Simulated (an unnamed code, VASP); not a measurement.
# One calculation of BP, two programs

Contents of POSCAR:

```
BP
1.0
    0.0000000000      2.2455654459      2.2818574127
    2.2455654459      0.0000000000      2.2818574127
    2.2455654459      2.2455654459      0.0000000000
B P
1 1
Direct
    0.0000000000      0.0000000000      0.0000000000
    0.2500000000      0.2500000000      0.2500000000
```

Contents of INCAR.step1:

```
SYSTEM = BP
PREC = Accurate
ENCUT = 500
ISMEAR = 0
SIGMA = 0.02
LREAL = .FALSE.
LASPH = .TRUE.
NELM = 120
GGA = PE
ALGO = Normal
EDIFF = 1E-5
LWAVE = .TRUE.
LCHARG = .FALSE.
GGA_COMPAT = .FALSE.
IBRION = 2
EDIFFG = -0.01
NELMIN = 4
NSW = 100
```

Contents of INCAR.step2:

```
SYSTEM = BP
PREC = Accurate
ENCUT = 500
EDIFF = 1E-7
ISMEAR = 0
SIGMA = 0.02
LREAL = .FALSE.
LASPH = .TRUE.
NELM = 120
ALGO = Normal
ISIF = 2
LWAVE = .FALSE.
LCHARG = .FALSE.
METAGGA = R2SCAN
LMIXTAU = .TRUE.
IBRION = 2
NSW = 60
EDIFFG = -0.002
ISTART = 1
GGA_COMPAT = .FALSE.
NELMIN = 4
```

File KPOINTS:

```
Automatic mesh
0
G
  10 10 10
  0 0 0
```

Input for the unnamed code:

```yaml
crystal:
  lattice:
    - [0.0, 2.2455654459, 2.2818574127]
    - [2.2455654459, 0.0, 2.2818574127]
    - [2.2455654459, 2.2455654459, 0.0]
  atoms:
    - { symbol: B, position: [0.0, 0.0, 0.0] }
    - { symbol: P, position: [0.25, 0.25, 0.25] }
basis:
  ecutwfc: 500
kpoints:
  mp_grid: { grid: [10, 10, 10] }
hamiltonian:
  xc: r2scan
  pseudopotentials: { kind: paw, paw: { folder: soft_1 } }
scf:
  occupations: { method: gaussian, width: 0.02 }
output:
  forces: true
  stress: true
  eigenvalues: true
relax:
  adjacent_minimum: "off"
  f_tol: 0.002
  max_steps: 40
```

Change from the starting cell: strained cell.

Alike in both runs: task relaxation of the atoms; functional r2SCAN; k mesh 10 × 10 × 10; occupations gaussian, width 0.02 eV; no spin polarisation.

|  | VASP | unnamed code |
| --- | --- | --- |
| version | VASP 6.6.1 | unnamed code |
| potentials or method | VASP PAW PBE potentials, release 64 (B, P) | scalar-relativistic, plane waves, PAW |
| plane-wave cutoff (eV) | 500 | 500 |
| valence electrons in the cell | 8 | 8 |

```csv
,VASP,unnamed code,unnamed code less VASP
"gap on the k mesh at the Fermi level, each at its own relaxed structure (eV)",1.30,1.27,-0.030
```

VASP's potentials were made for PBE, not for r2SCAN. The unnamed code's warnings: stress scf threshold loose.

Noted on VASP's run: the relaxation stopped at its first step, so nothing moved.

How long it took:

- unnamed code: 2.9 s of wall time on 4 threads of an Arm Neoverse V2, started by `dft run input.yaml --threads 4 --pin off --max-ram 10240MiB --backend cpu --events-out ev --progress --plain --runs-dir out`.

Each time is that of a single run on a host shared with other jobs, which can slow it. The unnamed code's time covers its whole relaxation. The unnamed code was a development build.
